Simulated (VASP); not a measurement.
Here is a VASP 6.6.1 calculation.

INCAR

```
SYSTEM = CdS
  PREC = Accurate
  ENCUT = 520
  EDIFF = 1E-8
  ISMEAR = 0
  SIGMA = 0.01
  LREAL = .FALSE.
  LASPH = .TRUE.
  NELM = 60
  ALGO = Normal
  ISIF = 2
  LWAVE = .FALSE.
  LCHARG = .FALSE.
  NBANDS = 26
  IBRION = 8
  NSW = 1
```

KPOINTS

```
Automatic mesh
0
G
  6 6 4
  0 0 0
```

Contents of POSCAR:

```
CdS
1.0
    3.9149901870      0.0000000000      0.0000000000
   -1.9574950935      3.3904809575      0.0000000000
    0.0000000000      0.0000000000      6.4140523839
Cd S
2 2
Direct
    0.3333333333      0.6666666667      0.0003941765
    0.6666666667      0.3333333333      0.5003941765
    0.3333333333      0.6666666667      0.3746058235
    0.6666666667      0.3333333333      0.8746058235
```

Potentials or basis: VASP PAW LDA potentials, release 64 (Cd, S).

Run with:

```console
$ cat potpaw_LDA.64/Cd/POTCAR potpaw_LDA.64/S/POTCAR > POTCAR
$ mpirun -np 1 vasp_std > vasp.out
```

(1) Estimate the highest phonon frequency at Γ, LO-TO splitting left out.

## Answers

(1) 368 cm⁻¹.

Caveat: the cell stands under pressure or tension, which shifts response properties; some modes are imaginary.

The LDA phonon run behind this took 12 min on one MPI rank of Intel Xeon 6975P-C (Granite Rapids). The host was shared with other jobs.
